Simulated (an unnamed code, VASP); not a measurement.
## BP in VASP and in the unnamed code

```
B P
1.0
     3.17696    0.00000    0.00000
     0.00000    3.49482    0.00000
     0.00000    0.00000    8.33350
B P
5 5
Direct
  0.75449 0.34510 0.35548
  0.24551 0.65490 0.35548
  0.25449 0.15490 0.85548
  0.74551 0.84510 0.85548
  0.25449 0.84510 0.14452
  0.00000 0.50000 0.00000
  0.50000 0.00000 0.50000
  0.24551 0.34510 0.64452
  0.75449 0.65490 0.64452
  0.74551 0.15490 0.14452
```

Alike in both runs: task single point; functional PBE; k mesh 6 × 6 × 2; occupations gaussian, width 0.1 eV; no spin polarisation.

|  | VASP | unnamed code |
| --- | --- | --- |
| version | VASP 6.6.1 | unnamed code |
| potentials or method | VASP PAW PBE potentials, release 64 (B, P), cutoff 520 eV | scalar-relativistic, plane waves, PAW |
| valence electrons in the cell | 40 | 40 |

The unnamed code gave:

* gap on the k mesh at the Fermi level (eV): none
* rms of the force components (eV/Å): 3.277

Estimate VASP's values.

gap on the k mesh at the Fermi level (eV): none; rms of the force components (eV/Å): 3.222.

Atom by atom the forces differ by 0.057 eV/Å (rms over components). A gap of «none» marks a metal or a gap that the smearing closes.

The k mesh is coarse, so the values compare programs but aren't converged.

How long it took:

|  | VASP | unnamed code |
| --- | --- | --- |
| wall time | not given | 9.7 s |
| run on | 1 core | 1 thread |
| processor | AMD EPYC 7R43 (Zen 3) | Arm Neoverse V1 |
| launch command | `mpirun -np 1 vasp_std > vasp.out` | `dft run input.yaml --threads 1 --pin off --max-ram 2560MiB --backend cpu --events-out ev --progress --plain --runs-dir out` |

Each time is that of a single run on a shared host, so it is rough. A time includes anything else that the run computed. The unnamed code was a development build. These times show the scale of the cost.
